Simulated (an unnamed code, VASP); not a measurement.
**One calculation of B5Ru3, two programs**

Contents of INCAR:

```
SYSTEM = B5Ru3
PREC = Accurate
ENCUT = 600
EDIFF = 1E-6
ISMEAR = 0
SIGMA = 0.2
LREAL = .False.
LASPH = .True.
NELM = 60
ALGO = Normal
ISIF = 3
LWAVE = .False.
LCHARG = .False.
GGA = PE
IBRION = 2
NSW = 80
EDIFFG = -0.025
```

Contents of KPOINTS:

```
Automatic mesh
0
Gamma
  12 12 2
  0 0 0
```

POSCAR

```
B5Ru3
1.0
    2.8747619321     -0.0279294748     -0.0412438528
   -1.4615686007      2.5100955250      0.0437352858
   -0.1428534930      0.0924408811      9.8060702023
B Ru
5 3
Direct
    0.2943928401      0.6646332496      0.6630360431
    0.6448236164      0.3405294230      0.7019026612
    0.3401199678      0.7292293591      0.3572574655
    0.7068176476      0.3639318649      0.2965770031
   -0.0756786085     -0.0728652042      0.0044208081
    0.3655105539      0.6589586601      0.8528506542
    0.3161560594      0.6231148298      0.1421471399
    0.7411912566      0.3591344843      0.4818082249
```

Input for the unnamed code:

```yaml
crystal:
  lattice:
    - [2.8747619321, -0.0279294748, -0.0412438528]
    - [-1.4615686007, 2.510095525, 0.0437352858]
    - [-0.142853493, 0.0924408811, 9.8060702023]
  atoms:
    - { symbol: B, position: [0.2943928401, 0.6646332496, 0.6630360431] }
    - { symbol: B, position: [0.6448236164, 0.340529423, 0.7019026612] }
    - { symbol: B, position: [0.3401199678, 0.7292293591, 0.3572574655] }
    - { symbol: B, position: [0.7068176476, 0.3639318649, 0.2965770031] }
    - { symbol: B, position: [-0.0756786085, -0.0728652042, 0.0044208081] }
    - { symbol: Ru, position: [0.3655105539, 0.6589586601, 0.8528506542] }
    - { symbol: Ru, position: [0.3161560594, 0.6231148298, 0.1421471399] }
    - { symbol: Ru, position: [0.7411912566, 0.3591344843, 0.4818082249] }
basis:
  ecutwfc: 420
kpoints:
  mp_grid: { grid: [12, 12, 2] }
hamiltonian:
  xc: pbe
scf:
  occupations: { method: gaussian, width: 0.2 }
  lower_state_search: "off"
output:
  forces: true
  stress: true
  eigenvalues: true
relax:
  adjacent_minimum: "off"
  f_tol: 0.025
  max_steps: 60
  cell: { stress_tol: 0.25 }
```

Change from the starting cell: cell x1, atoms moved at random (sigma 0.1 Å) and cell strained at random (1.5 %), then relaxed without symmetry.

Alike in both runs: task relaxation of cell and atoms; functional PBE; k mesh 12 × 12 × 2; occupations gaussian, width 0.2 eV; no spin polarisation.

|  | VASP | unnamed code |
| --- | --- | --- |
| version | VASP 6.6.1 | unnamed code |
| potentials or method | VASP PAW PBE potentials, release 64 (B, Ru_pv) | scalar-relativistic, plane waves, PAW |
| plane-wave cutoff (eV) | 600 | 420 |
| valence electrons in the cell | 57 | 63 |

The unnamed code gave:

```
gap on the k mesh at the Fermi level, each at its own relaxed structure (eV)  : none
relaxed volume (Å³/atom)                                                      : 9.32
relaxed length of the cell vector where the two differ most in proportion (Å) : 10.115
```

Problem. What did VASP give for the same quantities?

Solution. gap on the k mesh at the Fermi level, each at its own relaxed structure (eV): none; relaxed volume (Å³/atom): 9.31; relaxed length of the cell vector where the two differ most in proportion (Å): 10.113.

A gap of «none» marks a metal or a gap that the smearing closes. VASP's potentials hold 57 valence electrons a cell and the unnamed code's 63, so a difference there can come from the potentials and not from the codes.

Time and hardware:

|  | unnamed code | VASP |
| --- | --- | --- |
| wall time | 272 s | not given |
| run on | 1 thread | 1 core |
| processor | Arm Neoverse V2 | Intel Xeon 8259CL |
| launch command | `dft run input.yaml --threads 1 --pin off --max-ram 2560MiB --backend cpu --events-out ev --progress --plain --runs-dir out` | `mpirun -np 1 vasp_std > vasp.out` |

Each time is that of a single run on a host shared with other jobs, which can slow it. The unnamed code's time covers its whole relaxation, of 6 steps. The unnamed code was a development build. These times show the scale of the cost.
